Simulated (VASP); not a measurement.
Input of a VASP 6.6.1 run:

File POSCAR:

```
Li16Nb16O47
1.0
    5.1899002700      2.9963903200      9.3444465000
   -5.1899002700      2.9963903200      9.3444465000
    0.0000000000     -5.9927806400      9.3444465000
Li Nb O
16 16 47
Direct
    0.3606079300      0.3613211900      0.3568261400
    0.1098512600      0.1080330800      0.1087778300
    0.3617102100      0.3593205100      0.8577727600
    0.1075365100      0.1076366700      0.6086985400
    0.3552370000      0.8586429900      0.3597853000
    0.1087789100      0.6087389000      0.1074477900
    0.3582934000      0.8558399500      0.8596844600
    0.0905982300      0.6210152000      0.6065297100
    0.8711199000      0.3522775000      0.3541760400
    0.6090109700      0.1098931700      0.1075747200
    0.8588539600      0.3602119300      0.8571397700
    0.6075191800      0.1101711400      0.6093603900
    0.8573839200      0.8590424700      0.3621551600
    0.6080507800      0.6069241600      0.1076362700
    0.8584530400      0.8587796300      0.8615519500
    0.6124715900      0.6094682700      0.6093638300
    0.5236446700      0.4988038100      0.4828453200
    0.2503796500      0.2480782800      0.2498310300
    0.4987562800      0.4991823300      0.9988469800
    0.2509173200      0.2431721800      0.7505592200
    0.4983154000      1.0018871400      0.4991701100
    0.2471091600      0.7504061600      0.2489504300
    0.4989179200      1.0003366700      0.9994989200
    0.2502859900      0.7492734700      0.7455066600
    1.0011356600      0.4980413700      0.4995215700
    0.7519849400      0.2479072500      0.2466242100
    0.9994496400      0.5006628900      0.9988695800
    0.7483638200      0.2496177000      0.7496420200
    0.9969899200      0.9994272200      0.5011339000
    0.7506467400      0.7536003400      0.2486473200
    1.0005322300      0.9985037600      0.9979210500
    0.7453374900      0.7512004000      0.7517344600
    0.1398915100      0.3193864800      0.4460133100
    0.3203107200      0.4454176400      0.1401635700
    0.4441492900      0.1415057900      0.3199910900
    0.1945691300      0.0709474100      0.3895537800
    0.3908130700      0.1942577300      0.0704640300
    0.0721292500      0.3900057300      0.1937672100
    0.1436999200      0.3280017600      0.9350726400
    0.4448229600      0.1370745200      0.8207625900
    0.1967652000      0.0649831300      0.8974880200
    0.3921069900      0.2004400600      0.5660798600
    0.0783786200      0.3974624300      0.6894549800
    0.1362625200      0.8216530000      0.4455397400
    0.3212934600      0.9432187400      0.1427214600
    0.4393392200      0.6345260000      0.3260139700
    0.1926120100      0.5718767200      0.3893227800
    0.3885257800      0.6951965400      0.0710233900
    0.0675483400      0.8903377500      0.1970320300
    0.1396692400      0.8200840300      0.9461107500
    0.3213493300      0.9434603500      0.6386299300
    0.4451949900      0.6395891600      0.8198327400
    0.1956392100      0.5702896300      0.8889333600
    0.3844625700      0.6934192800      0.5704753400
    0.0688832600      0.8915830800      0.6947901200
    0.6402498800      0.3120022200      0.4490504800
    0.8209185000      0.4440181400      0.1428933200
    0.9459980700      0.1407686200      0.3196161500
    0.6966946500      0.0705046300      0.3875875100
    0.8922402800      0.1966095000      0.0671374400
    0.5724075700      0.3897880900      0.1934849900
    0.6395407400      0.3202663400      0.9450667600
    0.8220527300      0.4432621300      0.6432816300
    0.9481941100      0.1402589200      0.8188598900
    0.6949285200      0.0688264500      0.8929788500
    0.8895039600      0.1958533000      0.5701402200
    0.5712896600      0.3886059500      0.6940893000
    0.6408347200      0.8242792100      0.4440021400
    0.8194506500      0.9468554800      0.1385221600
    0.9437107100      0.6390639200      0.3231193900
    0.6953123500      0.5708074900      0.3982315900
    0.8917121300      0.6967645500      0.0708458900
    0.5698174400      0.8870060100      0.1988352500
    0.6391266000      0.8200108600      0.9465370100
    0.8180643800      0.9466705300      0.6403667000
    0.9418108500      0.6426241900      0.8221478200
    0.6932839900      0.5712138400      0.8908647700
    0.8878684300      0.6959436000      0.5734912100
    0.5676913500      0.8924957500      0.6959293000
```

File INCAR.step1:

```
PREC = Accurate
ENCUT = 720
ISMEAR = -1
SIGMA = 0.01
LREAL = Auto
LASPH = T
NELM = 120
NBANDS = 314
GGA = PE
ALGO = Normal
EDIFF = 1E-5
LWAVE = T
LCHARG = F
GGA_COMPAT = F
```

Contents of INCAR.step2:

```
PREC = Accurate
ENCUT = 720
EDIFF = 1E-6
ISMEAR = -1
SIGMA = 0.01
LREAL = Auto
LASPH = T
NELM = 120
ALGO = Normal
ISIF = 2
LWAVE = F
LCHARG = F
METAGGA = R2SCAN
LMIXTAU = T
NBANDS = 314
ISTART = 1
GGA_COMPAT = F
```

Contents of KPOINTS:

```
regular mesh
0
Gamma
  1 1 1
```

Potentials or basis: VASP PAW PBE potentials, release 64 (Li_sv, Nb_sv, O).

Launch:

```bash
$ cat potpaw_PBE.64/Li_sv/POTCAR potpaw_PBE.64/Nb_sv/POTCAR potpaw_PBE.64/O/POTCAR > POTCAR
$ cp INCAR.step1 INCAR
$ mpirun -np 1 vasp_gam > vasp.out
$ cp INCAR.step2 INCAR
$ mpirun -np 1 vasp_gam > vasp.out
```

Problem. Predict the largest force.

Solution. 0.233 eV/Å.

Problem. What does it give for the pressure?

Solution. -4.1 GPa.

Stress tensor (GPa, compression positive):
```
-3.97 -0.06  0.01
-0.06 -4.50  0.02
 0.01  0.02 -3.84
```

Caveat: the k points lie up to 0.73 Å⁻¹ apart; the PAW data sets were made with another functional, which shifts forces and pressure a little.

Time and hardware: the r2SCAN single point behind this (79 atoms in its input) took 2.4 h of wall time on one MPI rank of Intel Xeon 8259CL. The host was shared with other jobs.
